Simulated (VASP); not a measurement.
# Sb2TeS2 (P1) in VASP: notebook

Sb2TeS2 is run at these levels: r2SCAN; tasks: single point.

Everything below comes from runs of VASP 6.6.1. Logs are shortened: lines on timing, memory, paths and dates and some standing lists are left out, and cuts for length are marked.

### Step 1. The cell of the first run

The typed cell holds 5 atoms: a = 4.042 Å, b = 4.035 Å, c = 9.920 Å, α = 101.97°, β = 102.01°, γ = 59.70°.

### Step 2. Single point, r2SCAN, collinear spin, zero start

POSCAR

```
Sb2TeS2
1.0
    2.0137640000      3.5048050000     -0.0080000000
   -2.0067360000      3.5007480000     -0.0067370000
   -0.0053620000     -2.3555270000      9.6367410000
Sb Te S
2 1 2
Direct
    0.3799230000      0.4084410000      0.1401720000
    0.5420190000      0.6268690000      0.8115740000
    0.2009950000      0.2034910000      0.6314350000
    0.7397280000      0.7507010000      0.3297390000
    0.9984160000      0.9746020000      0.9933600000
```

INCAR.step1

```
SYSTEM = Sb2TeS2
ALGO     = Normal         ! electronic algorithm
EDIFF    = 1E-4           ! SCF threshold, eV
ENCUT    = 520            ! plane-wave cutoff, eV
GGA      = PE             ! functional
ISMEAR   = -1             ! smearing method
ISPIN    = 2              ! spin polarisation
LASPH    = .TRUE.         ! aspherical terms in the spheres
LCHARG   = .FALSE.        ! write CHGCAR
LREAL    = .FALSE.        ! projectors in reciprocal space
LWAVE    = .TRUE.         ! write WAVECAR
MAGMOM   = 0 0 0 0 0      ! initial moments
NBANDS   = 26             ! bands
NELECT   = 29.0         
NELM     = 150            ! most SCF steps
PREC     = Accurate       ! precision mode
SIGMA    = 0.0323         ! smearing width, eV
```

INCAR.step2

```
SYSTEM = Sb2TeS2
ALGO     = Normal         ! electronic algorithm
EDIFF    = 1E-6           ! SCF threshold, eV
ENCUT    = 520            ! plane-wave cutoff, eV
ISIF     = 2              ! what is computed and relaxed
ISMEAR   = -1             ! smearing method
ISPIN    = 2              ! spin polarisation
ISTART   = 1            
LASPH    = .TRUE.         ! aspherical terms in the spheres
LCHARG   = .FALSE.        ! write CHGCAR
LMIXTAU  = .TRUE.       
LORBIT   = 11             ! projections on sites
LREAL    = .FALSE.        ! projectors in reciprocal space
LWAVE    = .FALSE.        ! write WAVECAR
MAGMOM   = 0 0 0 0 0      ! initial moments
METAGGA  = R2SCAN         ! meta-GGA
NBANDS   = 26             ! bands
NELECT   = 29.0         
NELM     = 150            ! most SCF steps
PREC     = Accurate       ! precision mode
SIGMA    = 0.0323         ! smearing width, eV
```

KPOINTS

```
k-points
0
G
  5 5 2
  0 0 0
```

Potentials or basis: VASP PAW PBE potentials, release 64 (Sb, Te, S).

Started as:

```sh
$ cat potpaw_PBE.64/Sb/POTCAR potpaw_PBE.64/Te/POTCAR potpaw_PBE.64/S/POTCAR > POTCAR
$ cp INCAR.step1 INCAR
$ mpirun -np 1 vasp_std > vasp.out
$ cp INCAR.step2 INCAR
$ mpirun -np 1 vasp_std > vasp.out
```

OUTCAR:

```text
SYSTEM = Sb2TeS2
   EDIFF = 1E-6
   ENCUT = 520
   ISIF = 2
   ISMEAR = -1
   ISPIN = 2
   ISTART = 1
   LASPH = .TRUE.
   LORBIT = 11
   LREAL = .FALSE.
   METAGGA = R2SCAN
   NELECT = 29.0
   NELM = 150
   PREC = Accurate

 ion  position               nearest neighbor table
   1  0.380  0.408  0.140-   5 2.57   4 2.71   5 2.73   5 2.88   4 3.08   4 3.12
   2  0.542  0.627  0.812-   5 2.75   3 2.82   3 2.85   5 2.97   5 3.04   3 3.05
   3  0.201  0.203  0.631-   2 2.82   2 2.85   2 3.05
   4  0.740  0.751  0.330-   1 2.71   1 3.08   1 3.12
   5  0.998  0.975  0.993-   1 2.57   1 2.73   2 2.75   1 2.88   2 2.97   2 3.04

  LATTYP: Found a triclinic cell.
 ALAT       =     4.0421488760
 B/A-ratio  =     0.9946447715
 C/A-ratio  =     2.6438182470
 COS(alpha) =     0.0003121245
 COS(beta)  =     0.3755750500
 COS(gamma) =     0.4990667271

  Lattice vectors:

 A1 = (  -2.0137640000,  -3.5048050000,   0.0080000000)
 A2 = (  -4.0205000000,  -0.0040570000,   0.0012630000)
 A3 = (  -0.0016660000,  -4.6500260000,  -9.6220040000)

Analysis of symmetry for initial positions (statically):
=====================================================================
 Subroutine PRICEL returns:
 Original cell was already a primitive cell.

 Routine SETGRP: Setting up the symmetry group for a
 triclinic supercell.

 Subroutine GETGRP returns: Found  1 space group operations
 (whereof  1 operations were pure point group operations)
 out of a pool of  2 trial point group operations.

The static configuration has the point symmetry C_1 .

Analysis of symmetry for dynamics (positions and initial velocities):
=====================================================================
 Subroutine PRICEL returns:
 Original cell was already a primitive cell.

 Routine SETGRP: Setting up the symmetry group for a
 triclinic supercell.

 Subroutine GETGRP returns: Found  1 space group operations
 (whereof  1 operations were pure point group operations)
 out of a pool of  2 trial point group operations.

The dynamic configuration has the point symmetry C_1 .

Analysis of structural, dynamic, and magnetic symmetry:
=====================================================================
 Subroutine PRICEL returns:
 Original cell was already a primitive cell.

 Routine SETGRP: Setting up the symmetry group for a
 triclinic supercell.

 Subroutine GETGRP returns: Found  1 space group operations
 (whereof  1 operations were pure point group operations)
 out of a pool of  2 trial point group operations.

The overall configuration has the point symmetry C_1 .

 Subroutine INISYM returns: Found  1 space group operations
 (whereof  1 operations are pure point group operations),
 and found     1 'primitive' translations

----------------------------------------------------------------------------------------

                                     Primitive cell

  volume of cell :     135.6435

  direct lattice vectors                    reciprocal lattice vectors
     2.013764000  3.504805000 -0.008000000     0.248592411  0.142568115  0.034986516
    -2.006736000  3.500748000 -0.006737000    -0.248858707  0.143066835  0.034831632
    -0.005362000 -2.355527000  9.636741000     0.000032395  0.000218371  0.103822916

  length of vectors
     4.042148876  4.035129653  9.920449249     0.288700382  0.289157427  0.103823151

  position of ions in fractional coordinates (direct lattice)
     0.379923000  0.408441000  0.140172000
     0.542019000  0.626869000  0.811574000
     0.200995000  0.203491000  0.631435000
     0.739728000  0.750701000  0.329739000
     0.998416000  0.974602000  0.993360000

  ion indices of the primitive-cell ions
   primitive index   ion index
                 1           1
                 2           2
                 3           3
                 4           4
                 5           5

----------------------------------------------------------------------------------------

 KPOINTS: k-points
[... 22 lines left out ...]

 Following reciprocal coordinates:
            Coordinates               Weight
  0.000000  0.000000  0.000000      1.000000
  0.200000 -0.000000  0.000000      2.000000
  0.400000 -0.000000  0.000000      2.000000
 -0.000000  0.200000  0.000000      2.000000
  0.200000  0.200000  0.000000      2.000000
  0.400000  0.200000  0.000000      2.000000
[... 16 lines left out ...]
  0.200000  0.400000  0.500000      2.000000
  0.400000  0.400000  0.500000      2.000000
 [... further k-points ...]
   k-points           NKPTS =     26   k-points in BZ     NKDIM =     26   number of bands    NBANDS=     26
   number of dos      NEDOS =    301   number of ions     NIONS =      5
   total plane-waves  NPLWV =  72000
   dimension x,y,z NGX =    30 NGY =   30 NGZ =   80
   dimension x,y,z NGXF=    60 NGYF=   60 NGZF=  160
   ions per type =               2   1   2
   NGX,Y,Z   is equivalent  to a cutoff of  12.34, 12.36, 13.41 a.u.
   NGXF,Y,Z  is equivalent  to a cutoff of  24.68, 24.72, 26.81 a.u.
 SYSTEM =  Sb2TeS2
   PREC   = accura    normal or accurate (medium, high low for compatibility)
   ISTART =      1    job   : 0-new  1-cont  2-samecut
   ICHARG =      0    charge: 1-file 2-atom 10-const
   ISPIN  =      2    spin polarized calculation?
   LNONCOLLINEAR =      F non collinear calculations
   LSORBIT =      F    spin-orbit coupling
   LASPH  =      T    aspherical Exc in radial PAW
   ENCUT  =  520.0 eV  38.22 Ry    6.18 a.u.   7.52  7.50 18.45*2*pi/ulx,y,z
   NELM   =    150;   NELMIN=  2; NELMDL=  0     # of ELM steps
   EDIFF  = 0.1E-05   stopping-criterion for ELM
   LREAL  =      F    real-space projection
   EDIFFG = 0.1E-04   stopping-criterion for IOM
   NSW    =      0    number of steps for IOM
   IBRION =     -1    ionic relax: 0-MD 1-quasi-New 2-CG
   NFREE  =      0    steps in history (QN), initial steepest desc. (CG)
   ISIF   =      2    stress and relaxation
   ISYM   =      2    0-nonsym 1-usesym 2-fastsym
   POTIM  = 0.5000    time-step for ionic-motion
   TEBEG  =    0.0;   TEEND  =   0.0 temperature during run
   PSTRESS=    0.0 pullay stress
   NELECT =      29.0000    total number of electrons
   NUPDOWN=      -1.0000    fix difference up-down
   EMIN   =  10.00;   EMAX   =-10.00  energy-range for DOS
   EFERMI =   0.00;   METHOD = LEGACY
   ISMEAR =    -1;   SIGMA  =   0.03  broadening in eV -4-tet -1-fermi 0-gaus
   EFERMI_NEDOS =   21; number of points for ismear=-14 and -15
   IALGO  =     38    algorithm
   IMIX   =      4    mixing-type and parameters
     AMIX     =   0.40;   BMIX     =  1.00
     AMIX_MAG =   1.60;   BMIX_MAG =  1.00
  volume/ion in A,a.u.               =      27.13       183.07
  Fermi-wavevector in a.u.,A,eV,Ry     =   0.978907  1.849865 13.037891  0.958258
  Thomas-Fermi vector in A             =   2.109718
   LORBIT       =     11    0 simple, 1 ext, 2 COOP (PROOUT), +10 PAW based schemes
   METAGGA = R2SCAN    functional components
   LHFCALC =     F    Hartree Fock is set to
   AEXX    =    0.0000 exact exchange contribution
   IVDW    =     0    specifies the selected vdW correction
   LEPSILON=     F    determine dielectric tensor
   LRPA    =     F    only Hartree local field effects (RPA)
 spin polarized calculation
  energy-cutoff  :      520.00
  volume of cell :      135.64
 maximum number of plane-waves:      3690
 NGX is ok and might be reduce to    30
   NGX = 15   NGY = 15   NGZ = 37

 number of electron      29.0000001 magnetization      -0.0000019

 Free energy of the ion-electron system (eV)
  ---------------------------------------------------
  ext. energy  EPLUGINS =         0.00000000
  ---------------------------------------------------
  free energy    TOTEN  =       -86.26962752 eV

  energy without entropy =      -86.25872586  energy(sigma->0) =      -86.26417669

 E-fermi :   6.9461     XC(G=0):  -9.9721

 val. band max:        6.9284341241   @ k =  -0.4000   0.2000   0.5000
 cond. band min:       6.9730245933   @ k =  -0.4000   0.4000  -0.0000
 fundamental gap:      0.0445904692
 Fermi energy:         6.9460898787

 spin component 1

 k-point     1 :       0.0000    0.0000    0.0000
  band No.  band energies     occupation
      1      -9.7598      1.00000
      2      -7.7324      1.00000
      3      -6.9178      1.00000
      4      -3.0880      1.00000
      5      -1.6681      1.00000
      6       1.8712      1.00000
[... 685 lines left out ...]
     25      14.8613      0.00000
     26      15.3703      0.00000

 [... further k-points ...]

 spin component 2

 k-point     1 :       0.0000    0.0000    0.0000
  band No.  band energies     occupation
      1      -9.7598      1.00000
      2      -7.7324      1.00000
      3      -6.9178      1.00000
      4      -3.0880      1.00000
      5      -1.6681      1.00000
      6       1.8712      1.00000
[... 685 lines left out ...]
     25      14.8613      0.00000
     26      15.3703      0.00000

 [... further k-points ...]

------------------------ aborting loop because EDIFF is reached ----------------------------------------

  FORCE on cell =-STRESS in cart. coord.  units (eV):
  Direction    XX          YY          ZZ          XY          YZ          ZX
  --------------------------------------------------------------------------------------
  -------------------------------------------------------------------------------------
  Total       16.4118565     14.2832633     11.6381932     -0.0943001     -1.7987026     -0.2271150
  in kB      193.8516326    168.7093665    137.4666390     -1.1138431    -21.2457031     -2.6826100
  external PRESSURE =     166.6758793 kB  Pullay stress =       0.0000000 kB

 VOLUME and BASIS-vectors are now :
 -----------------------------------------------------------------------------
  energy-cutoff  :      520.00
  volume of cell :      135.64
      direct lattice vectors                 reciprocal lattice vectors
     2.013764000  3.504805000 -0.008000000     0.248592411  0.142568115  0.034986516
    -2.006736000  3.500748000 -0.006737000    -0.248858707  0.143066835  0.034831632
    -0.005362000 -2.355527000  9.636741000     0.000032395  0.000218371  0.103822916

 POSITION                                       TOTAL-FORCE (eV/Angst)
 -----------------------------------------------------------------------------------
     -0.05531      2.43123      1.34501         0.200310      0.045114      2.693355
     -0.17081      2.18250      7.81237         0.567688     -0.068308      0.172007
     -0.00698     -0.07054      6.08200        -0.219554      0.202007     -0.734014
     -0.01859      4.44391      3.16663        -0.033059     -0.251496     -1.590960
      0.04948      4.57120      9.55820        -0.515385      0.072683     -0.540389
 -----------------------------------------------------------------------------------
    total drift:                                0.000042     -0.000145      0.000095

  FREE ENERGIE OF THE ION-ELECTRON SYSTEM (eV)
  ---------------------------------------------------
  free  energy   TOTEN  =       -86.2696275236 eV

  energy  without entropy=      -86.2587258630  energy(sigma->0) =      -86.26417669

 total charge

# of ion       s       p       d       tot
------------------------------------------
    1        1.302   0.966   0.061   2.330
    2        1.279   1.090   0.063   2.433
    3        1.425   2.007   0.047   3.479
    4        1.364   2.303   0.000   3.667
    5        1.392   2.340   0.000   3.732
--------------------------------------------------
tot          6.762   8.707   0.171  15.640

 magnetization (x)

# of ion       s       p       d       tot
------------------------------------------
    1       -0.000  -0.000  -0.000  -0.000
    2       -0.000  -0.000  -0.000  -0.000
    3       -0.000  -0.000  -0.000  -0.000
    4       -0.000  -0.000   0.000  -0.000
    5       -0.000   0.000   0.000   0.000
--------------------------------------------------
tot         -0.000  -0.000  -0.000  -0.000
```

It took 9.3 min on 1 thread of Intel Xeon Platinum 8375C at 2.90GHz (Ice Lake), shared host; peak memory 0.42 GiB.

Results:

```yaml
Free_energy: -86.2696 eV
Largest_force: 2.701 eV/Å
Net_moment: 0.00 μB per cell
Valence_electrons_inside_the_program's_atomic_spheres: Sb 2.33, 2.43; Te 3.48; S 3.67, 3.73
```

Forces in eV/Å, atoms in the order of the input:
```
Sb   0.200  0.045  2.693
Sb   0.568 -0.068  0.172
Te  -0.220  0.202 -0.734
S   -0.033 -0.251 -1.591
S   -0.515  0.073 -0.540
```

Levels at points of the mesh, in eV from the Fermi level:
Spin up:
```
           k point  band 10  band 11  band 12  band 13  band 14  band 15  band 16  band 17  band 18  band 19
(0.00, 0.00, 0.00)    -3.15    -2.55    -2.23    -1.80    -1.08    -0.76    -0.45     0.05     1.13     1.45
(0.00, 0.00, 0.50)    -2.84    -2.32    -2.21    -1.87    -1.82    -0.47    -0.06     0.27     1.08     1.24
```
Spin down:
| k point | band 10 | band 11 | band 12 | band 13 | band 14 | band 15 | band 16 | band 17 | band 18 | band 19 |
| --- | --- | --- | --- | --- | --- | --- | --- | --- | --- | --- |
| (0.00, 0.00, 0.00) | -3.15 | -2.55 | -2.23 | -1.80 | -1.08 | -0.76 | -0.45 | 0.05 | 1.13 | 1.45 |
| (0.00, 0.00, 0.50) | -2.84 | -2.32 | -2.21 | -1.87 | -1.82 | -0.47 | -0.06 | 0.27 | 1.08 | 1.24 |

Caveat: the k points lie up to 0.36 Å⁻¹ apart; the cell carries a net charge on a neutralising background, which shifts energy and pressure; the cell is charged against a uniform background, so pressure and absolute levels hang on convention; the PAW data sets were made with another functional, which shifts forces and pressure a little; spin-orbit coupling is left out, which moves the levels of the heavy elements.

### Step 3. Single point, r2SCAN

POSCAR is that of step 2.

INCAR.step1

```
SYSTEM = Sb2TeS2
ALGO = Normal
EDIFF = 1E-4
ENCUT = 520
GGA = PE
ISMEAR = -1
LASPH = .True.
LCHARG = .False.
LREAL = .False.
LWAVE = .True.
NBANDS = 22
NELECT = 29.0
NELM = 100
PREC = Accurate
SIGMA = 0.0323
```

INCAR.step2

```
SYSTEM = Sb2TeS2
ALGO = Normal
EDIFF = 1E-6
ENCUT = 520
ISIF = 2
ISMEAR = -1
ISTART = 1
LASPH = .True.
LCHARG = .False.
LMIXTAU = .True.
LREAL = .False.
LWAVE = .False.
METAGGA = R2SCAN
NBANDS = 22
NELECT = 29.0
NELM = 100
PREC = Accurate
SIGMA = 0.0323
```

KPOINTS

```
k-points
0
Gamma
  5 5 2
  0 0 0
```

Potentials or basis: VASP PAW PBE potentials, release 64 (Sb, Te, S).

Started as:

```sh
$ cat potpaw_PBE.64/Sb/POTCAR potpaw_PBE.64/Te/POTCAR potpaw_PBE.64/S/POTCAR > POTCAR
$ cp INCAR.step1 INCAR
$ mpirun -np 1 vasp_std > vasp.out
$ cp INCAR.step2 INCAR
$ mpirun -np 1 vasp_std > vasp.out
```

It took 3.8 min on 1 thread of Intel Xeon Platinum 8375C at 2.90GHz (Ice Lake), shared host; peak memory 0.31 GiB.

Results (log left out):

```yaml
Free_energy: -86.2696 eV
Largest_force: 2.701 eV/Å
```

Forces on the atoms (eV/Å):
```
Sb   0.200  0.045  2.693
Sb   0.568 -0.068  0.172
Te  -0.220  0.202 -0.734
S   -0.033 -0.251 -1.591
S   -0.515  0.073 -0.540
```

Levels at points of the mesh, in eV from the Fermi level:
| k point | band 11 | band 12 | band 13 | band 14 | band 15 | band 16 | band 17 | band 18 |
| --- | --- | --- | --- | --- | --- | --- | --- | --- |
| (0.00, 0.00, 0.00) | -2.55 | -2.23 | -1.80 | -1.08 | -0.76 | -0.45 | 0.05 | 1.13 |
| (0.00, 0.00, 0.50) | -2.32 | -2.21 | -1.87 | -1.82 | -0.47 | -0.06 | 0.27 | 1.08 |

Caveat: the k points lie up to 0.36 Å⁻¹ apart, too coarse for converged energies and pressures of a metal; the cell carries a net charge on a neutralising background, which shifts energy and pressure; the cell is charged against a uniform background, so pressure and absolute levels hang on convention; the PAW data sets were made with another functional, which shifts forces and pressure a little; spin-orbit coupling is left out, which moves the levels of the heavy elements.

### Step 4. Single point, r2SCAN

POSCAR is that of step 3.

INCAR.step1

```
SYSTEM = Sb2TeS2
PREC = Accurate
ENCUT = 520
ISMEAR = -1
SIGMA = 0.0323
LREAL = .FALSE.
LASPH = .TRUE.
NELM = 100
NBANDS = 22
NELECT = 29.0
GGA = PE
ALGO = Normal
EDIFF = 1E-4
LWAVE = .TRUE.
LCHARG = .FALSE.
```

INCAR.step2

```
SYSTEM = Sb2TeS2
PREC = Accurate
ENCUT = 520
EDIFF = 1E-7
ISMEAR = -1
SIGMA = 0.0323
LREAL = .FALSE.
LASPH = .TRUE.
NELM = 100
ALGO = Normal
ISIF = 2
LWAVE = .FALSE.
LCHARG = .FALSE.
METAGGA = R2SCAN
LMIXTAU = .TRUE.
NBANDS = 22
NELECT = 29.0
ISTART = 1
```

KPOINTS

```
Automatic mesh
0
G
  5 5 2
  0 0 0
```

Started as:

```sh
$ cat potpaw_PBE.64/Sb/POTCAR potpaw_PBE.64/Te/POTCAR potpaw_PBE.64/S/POTCAR > POTCAR
$ cp INCAR.step1 INCAR
$ mpirun -np 1 vasp_std > vasp.out
$ cp INCAR.step2 INCAR
$ mpirun -np 1 vasp_std > vasp.out
```

Run time: 5 min. Hardware: 1 thread of Intel Xeon Platinum 8375C at 2.90GHz (Ice Lake), shared host; peak memory 0.31 GiB.

The run converged. Its results:

```yaml
Free_energy: -86.2696 eV
Largest_force: 2.701 eV/Å
```

Forces in eV/Å, atoms in the order of the input:
```
Sb   0.200  0.045  2.693
Sb   0.568 -0.068  0.172
Te  -0.220  0.202 -0.734
S   -0.033 -0.252 -1.591
S   -0.515  0.073 -0.540
```

Levels at points of the mesh, in eV from the Fermi level:
```
           k point  band 11  band 12  band 13  band 14  band 15  band 16  band 17  band 18
(0.00, 0.00, 0.00)    -2.55    -2.23    -1.80    -1.08    -0.76    -0.45     0.05     1.13
(0.00, 0.00, 0.50)    -2.32    -2.21    -1.87    -1.82    -0.47    -0.06     0.27     1.08
```

Caveat: the k points lie up to 0.36 Å⁻¹ apart, too coarse for converged energies and pressures of a metal; the cell carries a net charge on a neutralising background, which shifts energy and pressure; the cell is charged against a uniform background, so pressure and absolute levels hang on convention; the PAW data sets were made with another functional, which shifts forces and pressure a little; spin-orbit coupling is left out, which moves the levels of the heavy elements.
